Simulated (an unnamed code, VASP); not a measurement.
# Bi2Te5 in VASP and in the unnamed code

```xyz
7
Lattice="6.4832 0.0000 0.0000 -3.2416 5.6146 0.0000 0.0000 0.0000 6.8304" Properties=species:S:1:pos:R:3 pbc="T T T"
Bi    0.0000    0.0000    3.4152
Bi    0.0000    0.0000    0.0000
Te    3.2416    0.0000    3.4152
Te   -1.6208    2.8073    3.4152
Te    1.6208    2.8073    3.4152
Te    0.0000    3.7431    5.8757
Te    3.2416    1.8715    0.9547
```

Alike in both runs: functional PBE; k mesh 3 × 3 × 2; occupations gaussian, width 0.2 eV; no spin polarisation.

The unnamed code relaxed the structure, and its values are those at the end. VASP's run is a single point on that final structure, the one shown.

|  | VASP | unnamed code |
| --- | --- | --- |
| version | VASP 6.6.1 | unnamed code |
| potentials or method | VASP PAW PBE potentials, release 64 (Bi_d, Te) | scalar-relativistic, plane waves, PAW |
| plane-wave cutoff (eV) | 520 | 420 |
| valence electrons in the cell | 60 | 110 |

```tsv
	VASP	unnamed code	unnamed code less VASP
gap on the k mesh at the Fermi level (eV)	none	none	-
pressure (GPa)	-0.1	-0.1	+0.05
rms of the force components (eV/Å)	0.026	0.023	-0.0022
```

A gap of «none» marks a metal or a gap that the smearing closes. VASP's potentials hold 60 valence electrons a cell and the unnamed code's 110, so a difference there can come from the potentials and not from the codes.

The k mesh is coarse, so the values compare programs but aren't converged. Spin-orbit coupling is off throughout.

Cost of the runs:

|  | VASP | unnamed code |
| --- | --- | --- |
| wall time | not given | 56 s |
| run on | 1 core | 1 thread |
| processor | Intel Xeon Platinum 8259CL (Skylake/Cascade Lake) | AMD EPYC 7R43 (Zen 3) |
| launch command | `mpirun -np 1 vasp_std > vasp.out` | `dft run input.yaml --threads 1 --pin off --max-ram 2560MiB --backend cpu --events-out ev --progress --plain --runs-dir out` |

Each time is that of a single run on a shared host, so it is rough. The unnamed code's time covers its whole relaxation, of 6 steps. The unnamed code was a development build. These times show the scale of the cost.
